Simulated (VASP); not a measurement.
# Ga2AsP (P3m1) in VASP: settings compared

Ga2AsP is run at these levels: LDA, PBE; tasks: single point.

Program: VASP 6.6.1. These are calculated values, not measurements. Logs are shortened: lines on timing, memory, paths and dates and some standing lists are left out, and cuts for length are marked.

## Step 1: The cell of the first run

It takes space group P3m1 (No. 156, trigonal). The conventional cell has a = 3.918 Å, b = 3.918 Å, c = 6.459 Å, α = 90.00°, β = 90.00°, γ = 120.00°. P (site symmetry 3m) has 4 Ga at 2.37 to 2.39 Å within 3.1 Å. As (site symmetry 3m) has 4 Ga at 2.42 to 2.46 Å within 3.2 Å. Within 3.1 Å of Ga (site symmetry 3m) lie 1 P at 2.37 Å and 3 As at 2.42 Å. Ga (site symmetry 3m) has 3 P at 2.39 Å and 1 As at 2.46 Å within 3.2 Å.

## Step 2: Single point, LDA

Input file INCAR:

```
ALGO = Normal
EDIFF = 1E-6
ENCUT = 500
GGA_COMPAT = False
ISIF = 2
ISMEAR = 0
LASPH = True
LCHARG = False
LREAL = False
LWAVE = False
NBANDS = 26
NELM = 120
PREC = Accurate
SIGMA = 0.01
```

Input file KPOINTS:

```
k-points
0
Gamma
  6 6 2
```

Input file POSCAR:

```
Ga2AsP
1.0
    3.9183897683      0.0000000000      0.0000000000
   -1.9591948842      3.3934250813      0.0000000000
    0.0000000000      0.0000000000      6.4588142349
P As Ga
1 1 2
Direct
    0.6666666667      0.3333333333     -0.0001326269
    0.3333333333      0.6666666667      0.4988408438
    0.6666666667      0.3333333333      0.6329185597
    0.3333333333      0.6666666667      0.1183732232
```

Potentials or basis: VASP PAW LDA potentials, release 64 (P, As, Ga_d).

Launch:

```bash
> cat potpaw_LDA.64/P/POTCAR potpaw_LDA.64/As/POTCAR potpaw_LDA.64/Ga_d/POTCAR > POTCAR
> mpirun -np 1 vasp_std > vasp.out
```

OUTCAR:

```text
EDIFF = 1E-6
   ENCUT = 500
   ISIF = 2
   ISMEAR = 0
   LASPH = True
   LREAL = False
   NELM = 120
   PREC = Accurate

 ion  position               nearest neighbor table
   1  0.667  0.333  1.000-   3 2.37   4 2.39   4 2.39   4 2.39
   2  0.333  0.667  0.499-   3 2.42   3 2.42   3 2.42   4 2.46
   3  0.667  0.333  0.633-   1 2.37   2 2.42   2 2.42   2 2.42
   4  0.333  0.667  0.118-   1 2.39   1 2.39   1 2.39   2 2.46

  LATTYP: Found a hexagonal cell.
 ALAT       =     3.9183897683
 C/A-ratio  =     1.6483337842

  Lattice vectors:

 A1 = (   3.9183897683,   0.0000000000,   0.0000000000)
 A2 = (  -1.9591948842,   3.3934250813,   0.0000000000)
 A3 = (   0.0000000000,   0.0000000000,   6.4588142349)

Analysis of symmetry for initial positions (statically):
=====================================================================
 Subroutine PRICEL returns:
 Original cell was already a primitive cell.

 Routine SETGRP: Setting up the symmetry group for a
 hexagonal supercell.

 Subroutine GETGRP returns: Found  6 space group operations
 (whereof  6 operations were pure point group operations)
 out of a pool of 24 trial point group operations.

The static configuration has the point symmetry C_3v.

Analysis of symmetry for dynamics (positions and initial velocities):
=====================================================================
 Subroutine PRICEL returns:
 Original cell was already a primitive cell.

 Routine SETGRP: Setting up the symmetry group for a
 hexagonal supercell.

 Subroutine GETGRP returns: Found  6 space group operations
 (whereof  6 operations were pure point group operations)
 out of a pool of 24 trial point group operations.

The dynamic configuration has the point symmetry C_3v.

 Subroutine INISYM returns: Found  6 space group operations
 (whereof  6 operations are pure point group operations),
 and found     1 'primitive' translations

----------------------------------------------------------------------------------------

                                     Primitive cell

  volume of cell :      85.8813

  direct lattice vectors                    reciprocal lattice vectors
     3.918389768  0.000000000  0.000000000     0.255206873  0.147343757  0.000000000
    -1.959194884  3.393425081  0.000000000     0.000000000  0.294687514  0.000000000
     0.000000000  0.000000000  6.458814235     0.000000000  0.000000000  0.154827181

  length of vectors
[... 69 lines left out ...]
   ISPIN  =      1    spin polarized calculation?
   LNONCOLLINEAR =      F non collinear calculations
   LSORBIT =      F    spin-orbit coupling
   LASPH  =      T    aspherical Exc in radial PAW
   ENCUT  =  500.0 eV  36.75 Ry    6.06 a.u.   7.14  7.14 11.78*2*pi/ulx,y,z
   NELM   =    120;   NELMIN=  2; NELMDL= -5     # of ELM steps
   EDIFF  = 0.1E-05   stopping-criterion for ELM
   LREAL  =      F    real-space projection
[... 7 lines left out ...]
   TEBEG  =    0.0;   TEEND  =   0.0 temperature during run
   PSTRESS=    0.0 pullay stress
   NELECT =      36.0000    total number of electrons
   NUPDOWN=      -1.0000    fix difference up-down
   EMIN   =  10.00;   EMAX   =-10.00  energy-range for DOS
   EFERMI =   0.00;   METHOD = LEGACY
   ISMEAR =     0;   SIGMA  =   0.01  broadening in eV -4-tet -1-fermi 0-gaus
   EFERMI_NEDOS =   21; number of points for ismear=-14 and -15
   IALGO  =     38    algorithm
   IMIX   =      4    mixing-type and parameters
     AMIX     =   0.40;   BMIX     =  1.00
     AMIX_MAG =   1.60;   BMIX_MAG =  1.00
  volume/ion in A,a.u.               =      21.47       144.89
  Fermi-wavevector in a.u.,A,eV,Ry     =   1.225207  2.315305 20.424140  1.501132
  Thomas-Fermi vector in A             =   2.360253
   LORBIT       =      0    0 simple, 1 ext, 2 COOP (PROOUT), +10 PAW based schemes
   GGA     = CA    functional components
   LHFCALC =     F    Hartree Fock is set to
   AEXX    =    0.0000 exact exchange contribution
   IVDW    =     0    specifies the selected vdW correction
   LEPSILON=     F    determine dielectric tensor
   LRPA    =     F    only Hartree local field effects (RPA)
 non-spin polarized calculation
 Gauss-broadening in eV      SIGMA  =   0.01
  energy-cutoff  :      500.00
  volume of cell :       85.88
 maximum number of plane-waves:      2208
 NGX is ok and might be reduce to    30
   NGX = 15   NGY = 15   NGZ = 23

 number of electron      36.0000020 magnetization

 Free energy of the ion-electron system (eV)
  ---------------------------------------------------
  ext. energy  EPLUGINS =         0.00000000
  ---------------------------------------------------
  free energy    TOTEN  =       -19.98846819 eV

  energy without entropy =      -19.98846819  energy(sigma->0) =      -19.98846819

 E-fermi :   4.3671     XC(G=0): -10.0171

 val. band max:        4.2844453871   @ k =   0.0000   0.0000   0.0000
 cond. band min:       5.0279488805   @ k =   0.0000   0.0000   0.0000
 fundamental gap:      0.7435034934
 Fermi energy:         4.3670577887

 k-point     1 :       0.0000    0.0000    0.0000
  band No.  band energies     occupation
      1     -10.8380      2.00000
      2     -10.7786      2.00000
      3     -10.7786      2.00000
      4     -10.7076      2.00000
      5     -10.7076      2.00000
      6     -10.6779      2.00000
[... 395 lines left out ...]
     25      11.7737      0.00000
     26      11.8168      0.00000

------------------------ aborting loop because EDIFF is reached ----------------------------------------

  FORCE on cell =-STRESS in cart. coord.  units (eV):
  Direction    XX          YY          ZZ          XY          YZ          ZX
  --------------------------------------------------------------------------------------
  -------------------------------------------------------------------------------------
  Total       -1.2850822     -1.2850822     -1.3749729      0.0000000     -0.0000000     -0.0000000
  in kB      -23.9741262    -23.9741262    -25.6511022      0.0000000     -0.0000000     -0.0000000
  external PRESSURE =     -24.5331182 kB  Pullay stress =       0.0000000 kB

 VOLUME and BASIS-vectors are now :
 -----------------------------------------------------------------------------
  energy-cutoff  :      500.00
  volume of cell :       85.88
      direct lattice vectors                 reciprocal lattice vectors
     3.918389768  0.000000000  0.000000000     0.255206873  0.147343757  0.000000000
    -1.959194884  3.393425081  0.000000000     0.000000000  0.294687514  0.000000000
     0.000000000  0.000000000  6.458814235     0.000000000  0.000000000  0.154827181

 POSITION                                       TOTAL-FORCE (eV/Angst)
 -----------------------------------------------------------------------------------
      1.95919      1.13114      6.45796         0.000000      0.000000      0.019183
     -0.00000      2.26228      3.22192        -0.000000      0.000000     -0.001442
      1.95919      1.13114      4.08790         0.000000     -0.000000     -0.004500
     -0.00000      2.26228      0.76455        -0.000000      0.000000     -0.013242
 -----------------------------------------------------------------------------------
    total drift:                                0.000000     -0.000000     -0.000265

  FREE ENERGIE OF THE ION-ELECTRON SYSTEM (eV)
  ---------------------------------------------------
  free  energy   TOTEN  =       -19.9884681893 eV

  energy  without entropy=      -19.9884681893  energy(sigma->0) =      -19.98846819
```

OSZICAR:

```text
N       E                     dE             d eps       ncg     rms          rms(c)
DAV:   1     0.237473526443E+03    0.23747E+03   -0.16641E+04   728   0.194E+03
DAV:   2     0.905188422159E+01   -0.22842E+03   -0.21962E+03   792   0.431E+02
DAV:   3    -0.195549675087E+02   -0.28607E+02   -0.28249E+02   898   0.123E+02
DAV:   4    -0.205150369666E+02   -0.96007E+00   -0.95676E+00   846   0.231E+01
DAV:   5    -0.205390745045E+02   -0.24038E-01   -0.23998E-01   946   0.347E+00    0.521E+00
DAV:   6    -0.200810033489E+02    0.45807E+00   -0.65627E-01   994   0.122E+01    0.304E+00
DAV:   7    -0.199952556093E+02    0.85748E-01   -0.29826E-01   852   0.320E+00    0.106E+00
DAV:   8    -0.199888373299E+02    0.64183E-02   -0.50840E-02   906   0.290E+00    0.189E-01
DAV:   9    -0.199884269054E+02    0.41042E-03   -0.59250E-03   968   0.119E+00    0.871E-02
DAV:  10    -0.199884463986E+02   -0.19493E-04   -0.58559E-04   870   0.178E-01    0.375E-02
DAV:  11    -0.199884701266E+02   -0.23728E-04   -0.79053E-05   986   0.630E-02    0.146E-02
DAV:  12    -0.199884675273E+02    0.25992E-05   -0.15676E-05   894   0.324E-02    0.885E-03
DAV:  13    -0.199884681893E+02   -0.66192E-06   -0.14971E-06   620   0.125E-02
   1 F= -.19988468E+02 E0= -.19988468E+02  d E =-.359163E-33
```

stdout:

```text
POSCAR found type information on POSCAR P AsGa
 POSCAR found :  3 types and       4 ions
 scaLAPACK will be used
 LDA part: xc-table for (Slater(with rela. corr.)+CA(PZ))
 , standard interpolation
 POSCAR, INCAR and KPOINTS ok, starting setup
 FFT: planning ... GRIDC
 FFT: planning ... GRID_SOFT
 FFT: planning ... GRID
 WAVECAR not read
 entering main loop
```

It used 23 s of CPU time on 1 thread of Intel Xeon 8481C, on a shared host.

Results:

- Free energy: -19.9885 eV
- Pressure: -2.5 GPa
- Largest force: 0.019 eV/Å
- Band gap on the k mesh: 0.74 eV

Forces in eV/Å, atoms in the order of the input:
```
P    0.000  0.000  0.019
As   0.000  0.000 -0.001
Ga   0.000  0.000 -0.004
Ga   0.000  0.000 -0.013
```

Caveat: the k points lie up to 0.49 Å⁻¹ apart; semilocal functionals underestimate gaps, and a narrow one can read as zero.

[end of part 1 of 2]
